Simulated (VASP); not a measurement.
Crystal: Al3GaN4.

```xyz
8
Lattice="3.1131 0.0000 0.0000 0.0000 6.2265 0.0000 0.0000 0.0000 4.3986" Properties=species:S:1:pos:R:3 pbc="T T T"
Al    0.0000    4.6870    0.0000
Al    1.5566    0.0000    2.2011
Al    0.0000    1.5394    0.0000
N     1.5566    4.7100    1.0752
N     0.0000    0.0000    3.2877
N     1.5566    1.5164    1.0752
N     0.0000    3.1132    3.3591
Ga    1.5566    3.1132    2.1972
```

Base run:

| Item | Value |
| --- | --- |
| Program | VASP 6.6.1 |
| Functional | r2SCAN |
| Potentials or basis | VASP PAW PBE potentials, release 64 (Al, N, Ga_d) |
| Cutoff | 660 eV |
| k mesh | 8 × 4 × 6 |
| Occupations | gaussian, width 0.01 eV |
| Spin | no spin polarisation |

Its results: band gap on the k mesh 3.77 eV (least direct gap 3.86 eV); pressure 0.0 GPa; largest force 0.094 eV/Å.

The run is repeated on the same cell with these changes: functional from r2SCAN to PBE; cutoff from 660 eV to 600 eV; occupations from gaussian, width 0.01 eV to fermi-dirac, width 0.02 eV. What comes out?

Band gap on the k mesh 3.23 eV (least direct gap 3.31 eV); pressure 4.7 GPa; largest force 0.114 eV/Å.

Caveats: the PAW data sets were made with another functional, which shifts forces and pressure a little (at least some runs); the cell stands under pressure (at least some runs).

A k mesh can miss the band edges.

Wall time of the runs with 8 atoms in the input: PBE single point, 2.4 min; r2SCAN single point, 19 min. They ran on one MPI rank of AMD EPYC 9755. Launch command: `mpirun -np 1 vasp_std > vasp.out`. This isn't a like-for-like benchmark. The hosts were shared, so the times are rough.
